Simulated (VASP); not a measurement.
Re: elastic constants with PBE

Crystal: Re.

```
Re
1.0
     2.76080    0.00000    0.00000
    -1.38040    2.39092    0.00000
     0.00000    0.00000    4.45820
Re
2
Direct
  0.66667 0.33333 0.75000
  0.33333 0.66667 0.25000
```

| Property | Result |
| --- | --- |
| Program | VASP 6.6.1 |
| Task | elastic constants |
| Functional | PBE |
| Potentials or basis | VASP PAW PBE potentials, release 64 (Re) |
| Cutoff | 600 eV |
| k mesh | 8 × 8 × 5 |
| Occupations | fermi-dirac, width 0.05 eV |
| Spin | no spin polarisation |
| Dipole correction | no |
| Ions in elastic constants | relaxed |
| Further INCAR settings | ALGO = Normal; EDIFF = 1e-08; NBANDS = 14; IBRION = 6; POTIM = 0.015; NSW = 1; ISIF = 3 |

```
Voigt bulk modulus            : 399 GPa
Highest phonon frequency at Γ : 137 cm⁻¹
```

Phonon frequencies in cm⁻¹ (negative: imaginary):
| q point | frequencies |
| --- | --- |
| (0.000, 0.000, 0.000) | 0 0 0 116 116 137 |

Elastic tensor in Voigt notation (GPa, in the Cartesian axes of the cell as first typed):
```
706 273 209   0   0   0
273 706 209   0   0   0
209 209 799   0   0   0
  0   0   0 182   0   0
  0   0   0   0 182   0
  0   0   0   0   0 216
```

Clamped-ion elastic tensor (GPa):
```
711 267 209   0   0   0
267 711 209   0   0   0
209 209 799   0   0   0
  0   0   0 182   0   0
  0   0   0   0 182   0
  0   0   0   0   0 222
```

Run time: 3.3 min on 1 thread of Intel(R) Xeon(R) 6975P-C (Granite Rapids) (shared host), peak memory 0.23 GiB.

On the elastic constants: the cell is under a pressure of 5.6 GPa, the mean of the first three numbers on the first "in kB" line of OUTCAR. By the convention of its IBRION = 6 tables, VASP leaves the pressure out of the nine constants of the upper-left block (C11, C12, …, C33). The slopes of stress against strain, which give the moduli and decide stability, include it. So 5.6 GPa was added to those nine, and the others, such as C44, are unchanged. That makes C11 706 GPa in place of 700, and the Voigt bulk modulus 399 GPa in place of 393.

Caveat: the cell is under stress, which shifts elastic constants.
